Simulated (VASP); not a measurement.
# Ag (Fm-3m) in VASP: settings compared

Ag is run at these levels: r2SCAN+rVV10, PBEsol-based global hybrid with 25 % exact exchange; tasks: single point.

All numbers are computed with VASP 6.6.1; they aren't measurements. Logs are shortened: lines on timing, memory, paths and dates and some standing lists are left out, and cuts for length are marked.

**1. The cell of the first run**

Symmetry: Fm-3m, No. 225, cubic system. The conventional cell has a = 3.915 Å, b = 3.915 Å, c = 3.915 Å, α = 90.00°, β = 90.00°, γ = 90.00°. Within 3.6 Å of Ag (site symmetry m-3m) lie 12 Ag at 2.77 Å.

**2. Single point, r2SCAN+rVV10, non-collinear spin, zero start, spin-orbit coupling (15.00 Å³/atom)**

Input file POSCAR:

```
Ag
1.0
    0.0000000000      1.9575345850      1.9575345850
    1.9575345850      0.0000000000      1.9575345850
    1.9575345850      1.9575345850      0.0000000000
Ag
1
Direct
    0.0000000000      0.0000000000      0.0000000000
```

Input file INCAR.step1:

```
PREC = Accurate ; ENCUT = 690
ISMEAR = 0 ; SIGMA = 0.05
LREAL = F ; LASPH = T
NELM = 200 ; MAGMOM = 0 0 0
LSORBIT = T ; GGA_COMPAT = F
LMAXMIX = 4 ; NBANDS = 30
GGA = PE ; ALGO = Normal
EDIFF = 1E-5 ; LWAVE = T
LCHARG = F
```

Input file INCAR.step2:

```
PREC = Accurate ; ENCUT = 690
EDIFF = 1E-6 ; ISMEAR = 0
SIGMA = 0.05 ; LREAL = F
LASPH = T ; NELM = 200
ALGO = Normal ; ISIF = 2
LWAVE = F ; LCHARG = T
MAGMOM = 0 0 0 ; LORBIT = 11
LSORBIT = T ; GGA_COMPAT = F
LORBMOM = T ; LMAXMIX = 4
METAGGA = R2SCAN ; LMIXTAU = T
LUSE_VDW = T ; IVDW_NL = 2
BPARAM = 11.95 ; CPARAM = 0.0093
LVHAR = T ; NBANDS = 30
ISTART = 1
```

Input file KPOINTS:

```
regular mesh
0
Gamma
  11 11 11
```

Potentials or basis: VASP PAW PBE potentials, release 64 (Ag_sv_GW).

Launch:

```
$ cat potpaw_PBE.64/Ag_sv_GW/POTCAR > POTCAR
$ cp INCAR.step1 INCAR
$ mpirun -np 1 vasp_ncl > vasp.out
$ cp INCAR.step2 INCAR
$ mpirun -np 1 vasp_ncl > vasp.out
```

OUTCAR:

```text
PREC = Accurate
   ENCUT = 690
   EDIFF = 1E-6
   ISMEAR = 0
   LREAL = F
   LASPH = T
   NELM = 200
   ISIF = 2
   LORBIT = 11
   LSORBIT = T
   METAGGA = R2SCAN
   IVDW_NL = 2
   BPARAM = 11.95
   ISTART = 1

 ion  position               nearest neighbor table
   1  0.000  0.000  0.000-

  LATTYP: Found a face centered cubic cell.
 ALAT       =     3.9150691700

  Lattice vectors:

 A1 = (   0.0000000000,   1.9575345850,   1.9575345850)
 A2 = (   1.9575345850,   0.0000000000,   1.9575345850)
 A3 = (   1.9575345850,   1.9575345850,   0.0000000000)

Analysis of symmetry for initial positions (statically):
=====================================================================
 Subroutine PRICEL returns:
 Original cell was already a primitive cell.

 Routine SETGRP: Setting up the symmetry group for a
 face centered cubic supercell.

 Subroutine GETGRP returns: Found 48 space group operations
 (whereof 48 operations were pure point group operations)
 out of a pool of 48 trial point group operations.

The static configuration has the point symmetry O_h .

Analysis of symmetry for dynamics (positions and initial velocities):
=====================================================================
 Subroutine PRICEL returns:
 Original cell was already a primitive cell.

 Routine SETGRP: Setting up the symmetry group for a
 face centered cubic supercell.

 Subroutine GETGRP returns: Found 48 space group operations
 (whereof 48 operations were pure point group operations)
 out of a pool of 48 trial point group operations.

The dynamic configuration has the point symmetry O_h .

Analysis of structural, dynamic, and magnetic symmetry:
=====================================================================
 Subroutine PRICEL returns:
 Original cell was already a primitive cell.

 Routine SETGRP: Setting up the symmetry group for a
 face centered cubic supercell.

 Subroutine GETGRP returns: Found 48 space group operations
 (whereof 48 operations were pure point group operations)
 out of a pool of 48 trial point group operations.

The overall configuration has the point symmetry O_h .

 Subroutine INISYM returns: Found 48 space group operations
 (whereof 48 operations are pure point group operations),
 and found     1 'primitive' translations

----------------------------------------------------------------------------------------

                                     Primitive cell

  volume of cell :      15.0023

  direct lattice vectors                    reciprocal lattice vectors
     0.000000000  1.957534585  1.957534585    -0.255423329  0.255423329  0.255423329
     1.957534585  0.000000000  1.957534585     0.255423329 -0.255423329  0.255423329
     1.957534585  1.957534585  0.000000000     0.255423329  0.255423329 -0.255423329

  length of vectors
     2.768371959  2.768371959  2.768371959     0.442406183  0.442406183  0.442406183

  position of ions in fractional coordinates (direct lattice)
     0.000000000  0.000000000  0.000000000

  ion indices of the primitive-cell ions
   primitive index   ion index
                 1           1

----------------------------------------------------------------------------------------

 KPOINTS: regular mesh

Automatic generation of k-mesh.
 Grid dimensions read from file:
 generate k-points for:   11   11   11

 Generating k-lattice:

  Cartesian coordinates                     Fractional coordinates (reciprocal lattice)
    -0.023220303  0.023220303  0.023220303     0.090909091  0.000000000  0.000000000
     0.023220303 -0.023220303  0.023220303     0.000000000  0.090909091  0.000000000
     0.023220303  0.023220303 -0.023220303     0.000000000  0.000000000  0.090909091

  Length of vectors
     0.040218744  0.040218744  0.040218744

  Shift w.r.t. Gamma in fractional coordinates (k-lattice)
     0.000000000  0.000000000  0.000000000

 Subroutine IBZKPT returns following result:
 ===========================================

 Found     56 irreducible k-points:

 Following reciprocal coordinates:
            Coordinates               Weight
  0.000000  0.000000  0.000000      1.000000
  0.090909  0.000000  0.000000      8.000000
  0.181818  0.000000  0.000000      8.000000
  0.272727  0.000000  0.000000      8.000000
  0.363636  0.000000  0.000000      8.000000
  0.454545  0.000000  0.000000      8.000000
[... 16 lines left out ...]
 -0.272727  0.181818  0.000000     24.000000
 -0.181818  0.181818  0.000000     12.000000
 [... further k-points ...]
   k-points           NKPTS =     56   k-points in BZ     NKDIM =     56   number of bands    NBANDS=     30
   number of dos      NEDOS =    301   number of ions     NIONS =      1
   total plane-waves  NPLWV =  13824
   dimension x,y,z NGX =    24 NGY =   24 NGZ =   24
   dimension x,y,z NGXF=    48 NGYF=   48 NGZF=   48
   ions per type =               1
   NGX,Y,Z   is equivalent  to a cutoff of  14.41, 14.41, 14.41 a.u.
   NGXF,Y,Z  is equivalent  to a cutoff of  28.82, 28.82, 28.82 a.u.
 SYSTEM =  unknown system
   PREC   = accura    normal or accurate (medium, high low for compatibility)
   ISTART =      1    job   : 0-new  1-cont  2-samecut
   ICHARG =      0    charge: 1-file 2-atom 10-const
   ISPIN  =      1    spin polarized calculation?
   LNONCOLLINEAR =      T non collinear calculations
   LSORBIT =      T    spin-orbit coupling
   LASPH  =      T    aspherical Exc in radial PAW
   ENCUT  =  690.0 eV  50.71 Ry    7.12 a.u.   5.93  5.93  5.93*2*pi/ulx,y,z
   NELM   =    200;   NELMIN=  2; NELMDL=  0     # of ELM steps
   EDIFF  = 0.1E-05   stopping-criterion for ELM
   LREAL  =      F    real-space projection
   EDIFFG = 0.1E-04   stopping-criterion for IOM
   NSW    =      0    number of steps for IOM
   IBRION =     -1    ionic relax: 0-MD 1-quasi-New 2-CG
   NFREE  =      0    steps in history (QN), initial steepest desc. (CG)
   ISIF   =      2    stress and relaxation
   ISYM   =      2    0-nonsym 1-usesym 2-fastsym
   POTIM  = 0.5000    time-step for ionic-motion
   TEBEG  =    0.0;   TEEND  =   0.0 temperature during run
   PSTRESS=    0.0 pullay stress
   NELECT =      19.0000    total number of electrons
   NUPDOWN=      -1.0000    fix difference up-down
   EMIN   =  10.00;   EMAX   =-10.00  energy-range for DOS
   EFERMI =   0.00;   METHOD = LEGACY
   ISMEAR =     0;   SIGMA  =   0.05  broadening in eV -4-tet -1-fermi 0-gaus
   EFERMI_NEDOS =   21; number of points for ismear=-14 and -15
   IALGO  =     38    algorithm
   IMIX   =      4    mixing-type and parameters
     AMIX     =   0.40;   BMIX     =  1.00
     AMIX_MAG =   1.60;   BMIX_MAG =  1.00
  volume/ion in A,a.u.               =      15.00       101.24
  Fermi-wavevector in a.u.,A,eV,Ry     =   1.771223  3.347126 42.684620  3.137231
  Thomas-Fermi vector in A             =   2.837857
   LORBIT       =     11    0 simple, 1 ext, 2 COOP (PROOUT), +10 PAW based schemes
   METAGGA = R2SCAN    functional components
   LHFCALC =     F    Hartree Fock is set to
   AEXX    =    0.0000 exact exchange contribution
   IVDW_NL    =     2    kernel type
   BPARAM     =11.9500
   IVDW    =     0    specifies the selected vdW correction
   LEPSILON=     F    determine dielectric tensor
   LRPA    =     F    only Hartree local field effects (RPA)
 Gauss-broadening in eV      SIGMA  =   0.05
  energy-cutoff  :      690.00
  volume of cell :       15.00
 maximum number of plane-waves:      1256
   NGX = 11   NGY = 11   NGZ = 11

 number of electron      18.9999992 magnetization      -0.0000000      0.0000000      0.0000000

 number of electron      18.9999992 magnetization       0.0000000     -0.0000000     -0.0000000

 Free energy of the ion-electron system (eV)
  ---------------------------------------------------
  ext. energy  EPLUGINS =         0.00000000
  ---------------------------------------------------
  free energy    TOTEN  =       -19.05166940 eV

  energy without entropy =      -19.05160547  energy(sigma->0) =      -19.05163744

 E-fermi :   9.1541     XC(G=0): -14.2675

 val. band max:        8.9935190523   @ k =  -0.4545   0.0909   0.0000
 cond. band min:       9.2261470909   @ k =   0.4545   0.3636   0.0000
 fundamental gap:      0.2326280386
 Fermi energy:         9.1541360876

 k-point     1 :       0.0000    0.0000    0.0000
  band No.  band energies     occupation
      1     -86.1740      1.00000
      2     -86.1740      1.00000
      3     -51.9967      1.00000
      4     -51.9967      1.00000
      5     -47.0431      1.00000
      6     -47.0431      1.00000
[... 22 lines left out ...]
     29      35.6920      0.00000
     30      35.6920      0.00000

 k-point     2 :       0.0909    0.0000    0.0000
  band No.  band energies     occupation
      1     -86.1713      1.00000
      2     -86.1713      1.00000
      3     -52.0046      1.00000
      4     -52.0046      1.00000
      5     -47.0610      1.00000
      6     -47.0610      1.00000
[... 22 lines left out ...]
     29      35.5239      0.00000
     30      35.5239      0.00000

 k-point     3 :       0.1818    0.0000    0.0000
  band No.  band energies     occupation
      1     -86.1639      1.00000
      2     -86.1639      1.00000
      3     -52.0260      1.00000
      4     -52.0260      1.00000
      5     -47.1086      1.00000
      6     -47.1086      1.00000
[... 682 lines left out ...]
     29      32.6867      0.00000
     30      32.6867      0.00000

 k-point    24 :      -0.1818    0.1818    0.0000
  band No.  band energies     occupation
      1     -86.1510      1.00000
      2     -86.1510      1.00000
      3     -52.0632      1.00000
      4     -52.0632      1.00000
      5     -47.1755      1.00000
      6     -47.1755      1.00000
[... 22 lines left out ...]
     29      32.4150      0.00000
     30      32.4150      0.00000

 [... further k-points ...]

------------------------ aborting loop because EDIFF is reached ----------------------------------------

  FORCE on cell =-STRESS in cart. coord.  units (eV):
  Direction    XX          YY          ZZ          XY          YZ          ZX
  --------------------------------------------------------------------------------------
  -------------------------------------------------------------------------------------
  Total        1.7823487      1.7823487      1.7823487      0.0000000      0.0000000      0.0000000
  in kB      190.3465131    190.3465131    190.3465131      0.0000000      0.0000000      0.0000000
  external PRESSURE =     190.3465131 kB  Pullay stress =       0.0000000 kB

 VOLUME and BASIS-vectors are now :
 -----------------------------------------------------------------------------
  energy-cutoff  :      690.00
  volume of cell :       15.00
      direct lattice vectors                 reciprocal lattice vectors
     0.000000000  1.957534585  1.957534585    -0.255423329  0.255423329  0.255423329
     1.957534585  0.000000000  1.957534585     0.255423329 -0.255423329  0.255423329
     1.957534585  1.957534585  0.000000000     0.255423329  0.255423329 -0.255423329

 POSITION                                       TOTAL-FORCE (eV/Angst)
 -----------------------------------------------------------------------------------
      0.00000      0.00000      0.00000         0.000000      0.000000     -0.000000
 -----------------------------------------------------------------------------------
    total drift:                                0.000000     -0.000000     -0.000000

  FREE ENERGIE OF THE ION-ELECTRON SYSTEM (eV)
  ---------------------------------------------------
  free  energy   TOTEN  =       -19.0516694030 eV

  energy  without entropy=      -19.0516054717  energy(sigma->0) =      -19.05163744

 orbital moment (x)

 # of ion     p       d       f       tot
 ------------------------------------------------
  1         0.000   0.000   0.000   0.000
 ------------------------------------------------
            0.000   0.000   0.000   0.000

 orbital moment (y)

 # of ion     p       d       f       tot
 ------------------------------------------------
  1         0.000  -0.000  -0.000  -0.000
 ------------------------------------------------
            0.000  -0.000  -0.000  -0.000

 orbital moment (z)

 # of ion     p       d       f       tot
 ------------------------------------------------
  1         0.000  -0.000   0.000  -0.000
 ------------------------------------------------
            0.000  -0.000   0.000  -0.000

 Spin-Orbit-Coupling matrix elements

 Ion:    1  E_soc:     -0.7671854
 l=   1
     0.0000000    -0.1167168    -0.1167168
    -0.1167168     0.0000000    -0.1167168
    -0.1167168    -0.1167168     0.0000000
 l=   2
     0.0000000    -0.0023078     0.0000000    -0.0023078    -0.0088395
    -0.0023078     0.0000000    -0.0066296    -0.0023078    -0.0022099
     0.0000000    -0.0066296     0.0000000    -0.0066296     0.0000000
    -0.0023078    -0.0023078    -0.0066296     0.0000000    -0.0022099
    -0.0088395    -0.0022099     0.0000000    -0.0022099     0.0000000
 l=   3
     0.0000000    -0.0000000     0.0000000     0.0000000     0.0000000    -0.0000000    -0.0000001
    -0.0000000     0.0000000    -0.0000000     0.0000000    -0.0000000    -0.0000000    -0.0000000
     0.0000000    -0.0000000     0.0000000    -0.0000000    -0.0000000    -0.0000000     0.0000000
     0.0000000     0.0000000    -0.0000000     0.0000000    -0.0000000     0.0000000     0.0000000
     0.0000000    -0.0000000    -0.0000000    -0.0000000     0.0000000    -0.0000000     0.0000000
    -0.0000000    -0.0000000    -0.0000000     0.0000000    -0.0000000     0.0000000    -0.0000000
    -0.0000001    -0.0000000     0.0000000     0.0000000     0.0000000    -0.0000000     0.0000000

 total charge

# of ion       s       p       d       f       tot
--------------------------------------------------
    1        2.193   6.083   8.485   0.009  16.771

 magnetization (x)

# of ion       s       p       d       f       tot
--------------------------------------------------
    1        0.000  -0.000  -0.000   0.000  -0.000

 magnetization (y)

# of ion       s       p       d       f       tot
--------------------------------------------------
    1        0.000  -0.000  -0.000   0.000  -0.000

 magnetization (z)

# of ion       s       p       d       f       tot
--------------------------------------------------
    1        0.000   0.000   0.000   0.000   0.000
```

Wall time 5.1 min (1 thread of Intel Xeon Platinum 8259CL at 2.50GHz (Skylake/Cascade Lake), shared host); peak memory 0.34 GiB.

What came out:

| Quantity | Value |
| --- | --- |
| Free energy | -19.0517 eV |
| Pressure | 19.0 GPa |
| Net moment | 0.00 μB per cell |
| Valence electrons inside the program's atomic spheres | Ag 16.77 |

Moments on the atoms (μB; x, y, z):
```
Ag  0.00 0.00 0.00
```

Caveat: the cell stands under pressure; the PAW data sets were made with another functional, which shifts forces and pressure a little.

(Continued in part 2 of 2.)
